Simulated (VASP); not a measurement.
# CdCl (F-43m) in VASP: single point with r2SCAN

Aim: the single point of CdCl with r2SCAN.

All numbers are computed with VASP 6.6.1; they aren't measurements. Logs are shortened: lines on timing, memory, paths and dates and some standing lists are left out, and cuts for length are marked.

## Step 1: The cell of the first run

The structure is cubic, space group F-43m (No. 216). Conventional cell: a = 6.019 Å, b = 6.019 Å, c = 6.019 Å, α = 90.00°, β = 90.00°, γ = 90.00°. Cd (site symmetry -43m) has 4 Cl at 2.61 Å within 3.4 Å. Within 3.4 Å of Cl (site symmetry -43m) lie 4 Cd at 2.61 Å.

## Step 2: Single point, r2SCAN

POSCAR

```
CdCl
1.0
    0.0000000000      3.0096420000      3.0096420000
    3.0096420000      0.0000000000      3.0096420000
    3.0096420000      3.0096420000      0.0000000000
Cd Cl
1 1
Direct
    0.0000000000      0.0000000000      0.0000000000
    0.2500000000      0.2500000000      0.2500000000
```

INCAR.step1

```
SYSTEM = CdCl
PREC = Accurate
ENCUT = 550
ISMEAR = -1
SIGMA = 0.0191
LREAL = .FALSE.
LASPH = .TRUE.
NELM = 120
NBANDS = 16
GGA = PE
ALGO = Normal
EDIFF = 1E-5
LWAVE = .TRUE.
LCHARG = .FALSE.
GGA_COMPAT = .FALSE.
```

INCAR.step2

```
SYSTEM = CdCl
PREC = Accurate
ENCUT = 550
EDIFF = 1E-6
ISMEAR = -1
SIGMA = 0.0191
LREAL = .FALSE.
LASPH = .TRUE.
NELM = 120
ALGO = Normal
ISIF = 2
LWAVE = .FALSE.
LCHARG = .FALSE.
METAGGA = R2SCAN
LMIXTAU = .TRUE.
NBANDS = 16
ISTART = 1
GGA_COMPAT = .FALSE.
```

KPOINTS

```
Automatic mesh
0
G
  10 10 10
  0 0 0
```

Potentials or basis: VASP PAW PBE potentials, release 64 (Cd, Cl).

Command:

```
$ cat potpaw_PBE.64/Cd/POTCAR potpaw_PBE.64/Cl/POTCAR > POTCAR
$ cp INCAR.step1 INCAR
$ mpirun -np 1 vasp_std > vasp.out
$ cp INCAR.step2 INCAR
$ mpirun -np 1 vasp_std > vasp.out
```

OUTCAR:

```text
SYSTEM = CdCl
   PREC = Accurate
   ENCUT = 550
   EDIFF = 1E-6
   ISMEAR = -1
   LREAL = .FALSE.
   LASPH = .TRUE.
   NELM = 120
   ISIF = 2
   METAGGA = R2SCAN
   ISTART = 1

 ion  position               nearest neighbor table
   1  0.000  0.000  0.000-   2 2.61   2 2.61   2 2.61   2 2.61
   2  0.250  0.250  0.250-   1 2.61   1 2.61   1 2.61   1 2.61

  LATTYP: Found a face centered cubic cell.
 ALAT       =     6.0192840000

  Lattice vectors:

 A1 = (   0.0000000000,   3.0096420000,   3.0096420000)
 A2 = (   3.0096420000,   0.0000000000,   3.0096420000)
 A3 = (   3.0096420000,   3.0096420000,   0.0000000000)

Analysis of symmetry for initial positions (statically):
=====================================================================
 Subroutine PRICEL returns:
 Original cell was already a primitive cell.

 Routine SETGRP: Setting up the symmetry group for a
 face centered cubic supercell.

 Subroutine GETGRP returns: Found 24 space group operations
 (whereof 24 operations were pure point group operations)
 out of a pool of 48 trial point group operations.

The static configuration has the point symmetry T_d .

Analysis of symmetry for dynamics (positions and initial velocities):
=====================================================================
 Subroutine PRICEL returns:
 Original cell was already a primitive cell.

 Routine SETGRP: Setting up the symmetry group for a
 face centered cubic supercell.

 Subroutine GETGRP returns: Found 24 space group operations
 (whereof 24 operations were pure point group operations)
 out of a pool of 48 trial point group operations.

The dynamic configuration has the point symmetry T_d .

 Subroutine INISYM returns: Found 24 space group operations
 (whereof 24 operations are pure point group operations),
 and found     1 'primitive' translations

----------------------------------------------------------------------------------------

                                     Primitive cell

  volume of cell :      54.5223

  direct lattice vectors                    reciprocal lattice vectors
     0.000000000  3.009642000  3.009642000    -0.166132716  0.166132716  0.166132716
     3.009642000  0.000000000  3.009642000     0.166132716 -0.166132716  0.166132716
     3.009642000  3.009642000  0.000000000     0.166132716  0.166132716 -0.166132716

  length of vectors
     4.256276534  4.256276534  4.256276534     0.287750305  0.287750305  0.287750305

  position of ions in fractional coordinates (direct lattice)
     0.000000000  0.000000000  0.000000000
     0.250000000  0.250000000  0.250000000

  ion indices of the primitive-cell ions
   primitive index   ion index
                 1           1
                 2           2

----------------------------------------------------------------------------------------

 KPOINTS: Automatic mesh

Automatic generation of k-mesh.
 Grid dimensions read from file:
 generate k-points for:   10   10   10

 Generating k-lattice:

  Cartesian coordinates                     Fractional coordinates (reciprocal lattice)
    -0.016613272  0.016613272  0.016613272     0.100000000  0.000000000  0.000000000
     0.016613272 -0.016613272  0.016613272     0.000000000  0.100000000  0.000000000
     0.016613272  0.016613272 -0.016613272     0.000000000  0.000000000  0.100000000

  Length of vectors
     0.028775031  0.028775031  0.028775031

  Shift w.r.t. Gamma in fractional coordinates (k-lattice)
     0.000000000  0.000000000  0.000000000

 Subroutine IBZKPT returns following result:
 ===========================================

 Found     47 irreducible k-points:

 Following reciprocal coordinates:
            Coordinates               Weight
  0.000000  0.000000  0.000000      1.000000
  0.100000  0.000000  0.000000      8.000000
  0.200000  0.000000  0.000000      8.000000
  0.300000  0.000000  0.000000      8.000000
  0.400000  0.000000  0.000000      8.000000
  0.500000  0.000000  0.000000      4.000000
[... 16 lines left out ...]
  0.300000  0.300000  0.000000      6.000000
  0.400000  0.300000  0.000000     24.000000
 [... further k-points ...]
   k-points           NKPTS =     47   k-points in BZ     NKDIM =     47   number of bands    NBANDS=     16
   number of dos      NEDOS =    301   number of ions     NIONS =      2
   total plane-waves  NPLWV =  46656
   dimension x,y,z NGX =    36 NGY =   36 NGZ =   36
   dimension x,y,z NGXF=    72 NGYF=   72 NGZF=   72
   ions per type =               1   1
   NGX,Y,Z   is equivalent  to a cutoff of  14.06, 14.06, 14.06 a.u.
   NGXF,Y,Z  is equivalent  to a cutoff of  28.12, 28.12, 28.12 a.u.
 SYSTEM =  CdCl
   PREC   = accura    normal or accurate (medium, high low for compatibility)
   ISTART =      1    job   : 0-new  1-cont  2-samecut
   ICHARG =      0    charge: 1-file 2-atom 10-const
   ISPIN  =      1    spin polarized calculation?
   LNONCOLLINEAR =      F non collinear calculations
   LSORBIT =      F    spin-orbit coupling
   LASPH  =      T    aspherical Exc in radial PAW
   ENCUT  =  550.0 eV  40.42 Ry    6.36 a.u.   8.14  8.14  8.14*2*pi/ulx,y,z
   NELM   =    120;   NELMIN=  2; NELMDL=  0     # of ELM steps
   EDIFF  = 0.1E-05   stopping-criterion for ELM
   LREAL  =      F    real-space projection
   EDIFFG = 0.1E-04   stopping-criterion for IOM
   NSW    =      0    number of steps for IOM
   IBRION =     -1    ionic relax: 0-MD 1-quasi-New 2-CG
   NFREE  =      0    steps in history (QN), initial steepest desc. (CG)
   ISIF   =      2    stress and relaxation
   ISYM   =      2    0-nonsym 1-usesym 2-fastsym
   POTIM  = 0.5000    time-step for ionic-motion
   TEBEG  =    0.0;   TEEND  =   0.0 temperature during run
   PSTRESS=    0.0 pullay stress
   NELECT =      19.0000    total number of electrons
   NUPDOWN=      -1.0000    fix difference up-down
   EMIN   =  10.00;   EMAX   =-10.00  energy-range for DOS
   EFERMI =   0.00;   METHOD = LEGACY
   ISMEAR =    -1;   SIGMA  =   0.02  broadening in eV -4-tet -1-fermi 0-gaus
   EFERMI_NEDOS =   21; number of points for ismear=-14 and -15
   IALGO  =     38    algorithm
   IMIX   =      4    mixing-type and parameters
     AMIX     =   0.40;   BMIX     =  1.00
     AMIX_MAG =   1.60;   BMIX_MAG =  1.00
  volume/ion in A,a.u.               =      27.26       183.97
  Fermi-wavevector in a.u.,A,eV,Ry     =   1.152041  2.177041 18.057625  1.327198
  Thomas-Fermi vector in A             =   2.288694
   LORBIT       =      0    0 simple, 1 ext, 2 COOP (PROOUT), +10 PAW based schemes
   METAGGA = R2SCAN    functional components
   LHFCALC =     F    Hartree Fock is set to
   AEXX    =    0.0000 exact exchange contribution
   IVDW    =     0    specifies the selected vdW correction
   LEPSILON=     F    determine dielectric tensor
   LRPA    =     F    only Hartree local field effects (RPA)
 non-spin polarized calculation
  energy-cutoff  :      550.00
  volume of cell :       54.52
 maximum number of plane-waves:      1639
 NGX is ok and might be reduce to    36

 number of electron      19.0000003 magnetization

 Free energy of the ion-electron system (eV)
  ---------------------------------------------------
  ext. energy  EPLUGINS =         0.00000000
  ---------------------------------------------------
  free energy    TOTEN  =       -26.70826720 eV

  energy without entropy =      -26.70641155  energy(sigma->0) =      -26.70733937

 E-fermi :   3.3149     XC(G=0):  -9.2522

 val. band max:        3.2947829716   @ k =   0.4000   0.3000   0.0000
 cond. band min:       3.3190844022   @ k =  -0.4000   0.2000   0.1000
 fundamental gap:      0.0243014306
 Fermi energy:         3.3148792668

 k-point     1 :       0.0000    0.0000    0.0000
  band No.  band energies     occupation
      1     -15.7855      2.00000
      2      -7.4088      2.00000
      3      -7.4088      2.00000
      4      -7.4088      2.00000
      5      -6.8885      2.00000
      6      -6.8885      2.00000
[... 8 lines left out ...]
     15      12.2051      0.00000
     16      12.2051      0.00000

 k-point     2 :       0.1000    0.0000    0.0000
  band No.  band energies     occupation
      1     -15.7689      2.00000
      2      -7.3946      2.00000
      3      -7.3946      2.00000
      4      -7.3776      2.00000
      5      -6.8891      2.00000
      6      -6.8891      2.00000
[... 8 lines left out ...]
     15      11.7309      0.00000
     16      12.1169      0.00000

 k-point     3 :       0.2000    0.0000    0.0000
  band No.  band energies     occupation
      1     -15.7255      2.00000
      2      -7.3590      2.00000
      3      -7.3590      2.00000
      4      -7.2769      2.00000
      5      -6.8881      2.00000
      6      -6.8881      2.00000
[... 8 lines left out ...]
     15      11.3089      0.00000
     16      11.9003      0.00000

 k-point     4 :       0.3000    0.0000    0.0000
  band No.  band energies     occupation
      1     -15.6714      2.00000
      2      -7.3194      2.00000
      3      -7.3194      2.00000
      4      -7.0974      2.00000
      5      -6.8801      2.00000
      6      -6.8801      2.00000
[... 8 lines left out ...]
     15      11.4989      0.00000
     16      11.4989      0.00000

 k-point     5 :       0.4000    0.0000    0.0000
  band No.  band energies     occupation
      1     -15.6273      2.00000
      2      -7.2921      2.00000
      3      -7.2921      2.00000
      4      -6.8696      2.00000
      5      -6.8667      2.00000
      6      -6.8667      2.00000
[... 8 lines left out ...]
     15      12.3104      0.00000
     16      12.3105      0.00000

 k-point     6 :       0.5000    0.0000    0.0000
  band No.  band energies     occupation
      1     -15.6105      2.00000
      2      -7.2830      2.00000
      3      -7.2830      2.00000
      4      -6.8597      2.00000
      5      -6.8597      2.00000
      6      -6.7429      2.00000
[... 8 lines left out ...]
     15      13.1280      0.00000
     16      13.1280      0.00000

 k-point     7 :       0.1000    0.1000    0.0000
  band No.  band energies     occupation
      1     -15.7635      2.00000
      2      -7.3853      2.00000
      3      -7.3808      2.00000
      4      -7.3808      2.00000
      5      -6.8967      2.00000
      6      -6.8823      2.00000
[... 8 lines left out ...]
     15      12.2794      0.00000
     16      12.4242      0.00000

 k-point     8 :       0.2000    0.1000    0.0000
  band No.  band energies     occupation
      1     -15.7290      2.00000
      2      -7.3615      2.00000
      3      -7.3440      2.00000
      4      -7.3071      2.00000
      5      -6.9024      2.00000
      6      -6.8764      2.00000
[... 8 lines left out ...]
     15      12.0708      0.00000
     16      12.8816      0.00000

 k-point     9 :       0.3000    0.1000    0.0000
  band No.  band energies     occupation
      1     -15.6785      2.00000
      2      -7.3252      2.00000
      3      -7.3016      2.00000
      4      -7.1577      2.00000
      5      -6.8974      2.00000
      6      -6.8682      2.00000
[... 8 lines left out ...]
     15      12.0880      0.00000
     16      12.3580      0.00000
[... 172 lines left out ...]
 k-point    19 :       0.5000    0.2000    0.0000
  band No.  band energies     occupation
      1     -15.5917      2.00000
      2      -7.2470      2.00000
      3      -7.2064      2.00000
      4      -6.9404      2.00000
      5      -6.8532      2.00000
      6      -6.7370      2.00000
[... 8 lines left out ...]
     15      13.2484      0.00000
     16      13.6650      0.00000

 k-point    20 :      -0.4000    0.2000    0.0000
  band No.  band energies     occupation
      1     -15.5882      2.00000
      2      -7.2416      2.00000
      3      -7.2191      2.00000
      4      -6.8992      2.00000
      5      -6.8713      2.00000
      6      -6.7057      2.00000
[... 8 lines left out ...]
     15      12.1186      0.00000
     16      13.4788      0.00000

 k-point    21 :      -0.3000    0.2000    0.0000
  band No.  band energies     occupation
      1     -15.6116      2.00000
      2      -7.2536      2.00000
      3      -7.2474      2.00000
      4      -6.9304      2.00000
      5      -6.8926      2.00000
      6      -6.8108      2.00000
[... 8 lines left out ...]
     15      12.1195      0.00000
     16      13.6867      0.00000

 k-point    22 :      -0.2000    0.2000    0.0000
  band No.  band energies     occupation
      1     -15.6530      2.00000
      2      -7.3008      2.00000
      3      -7.2713      2.00000
      4      -7.0834      2.00000
      5      -6.9025      2.00000
      6      -6.8535      2.00000
[... 8 lines left out ...]
     15      12.1887      0.00000
     16      13.7814      0.00000

 k-point    23 :       0.3000    0.3000    0.0000
  band No.  band energies     occupation
      1     -15.6344      2.00000
      2      -7.2135      2.00000
      3      -7.1961      2.00000
      4      -7.1961      2.00000
      5      -6.9036      2.00000
      6      -6.8462      2.00000
[... 8 lines left out ...]
     15      12.7967      0.00000
     16      14.9445      0.00000

 k-point    24 :       0.4000    0.3000    0.0000
  band No.  band energies     occupation
      1     -15.6000      2.00000
      2      -7.2046      2.00000
      3      -7.1515      2.00000
      4      -7.0953      2.00000
      5      -6.8492      2.00000
      6      -6.8392      2.00000
[... 8 lines left out ...]
     15      13.0872      0.00000
     16      14.3412      0.00000

 [... further k-points ...]
[... 5 lines left out ...]
  --------------------------------------------------------------------------------------
  -------------------------------------------------------------------------------------
  Total        2.8447245      2.8447245      2.8447245      0.0000000      0.0000000     -0.0000000
  in kB       83.5942250     83.5942250     83.5942250      0.0000000      0.0000000     -0.0000000
  external PRESSURE =      83.5942250 kB  Pullay stress =       0.0000000 kB

 VOLUME and BASIS-vectors are now :
 -----------------------------------------------------------------------------
  energy-cutoff  :      550.00
  volume of cell :       54.52
      direct lattice vectors                 reciprocal lattice vectors
     0.000000000  3.009642000  3.009642000    -0.166132716  0.166132716  0.166132716
     3.009642000  0.000000000  3.009642000     0.166132716 -0.166132716  0.166132716
     3.009642000  3.009642000  0.000000000     0.166132716  0.166132716 -0.166132716

 POSITION                                       TOTAL-FORCE (eV/Angst)
 -----------------------------------------------------------------------------------
      0.00000      0.00000      0.00000        -0.000000     -0.000000     -0.000000
      1.50482      1.50482      1.50482         0.000000      0.000000      0.000000
 -----------------------------------------------------------------------------------
    total drift:                               -0.000000     -0.000000      0.000000

  FREE ENERGIE OF THE ION-ELECTRON SYSTEM (eV)
  ---------------------------------------------------
  free  energy   TOTEN  =       -26.7082671972 eV

  energy  without entropy=      -26.7064115500  energy(sigma->0) =      -26.70733937
```

It took 4.8 min on 1 thread of Intel Xeon 8481C, shared host; peak memory 0.24 GiB.

Results:

```yaml
Free_energy: -26.7083 eV
Pressure: 8.4 GPa
Band_gap_on_the_k_mesh: zero (an odd number of electrons rules out a gap without spin polarisation)
```

Levels at points of the mesh, in eV from the Fermi level:
| k point | band 7 | band 8 | band 9 | band 10 | band 11 | band 12 | band 13 | band 14 |
| --- | --- | --- | --- | --- | --- | --- | --- | --- |
| (0.00, 0.00, 0.00) | -5.36 | -5.36 | -5.36 | -3.06 | 4.06 | 4.06 | 4.06 | 8.28 |
| (0.50, 0.00, 0.00) | -8.17 | -5.82 | -5.82 | -0.64 | 2.77 | 4.36 | 4.36 | 7.89 |
| (0.50, 0.50, 0.00) | -7.78 | -6.53 | -6.53 | 0.61 | 0.79 | 4.88 | 6.64 | 6.64 |

Caveat: the cell stands under pressure; the PAW data sets were made with another functional, which shifts forces and pressure a little; an odd number of electrons without spin polarisation forces a metal; a magnetic or distorted state may lie lower.

The gap in the log of VASP goes by the Fermi energy; the results here count the filled bands.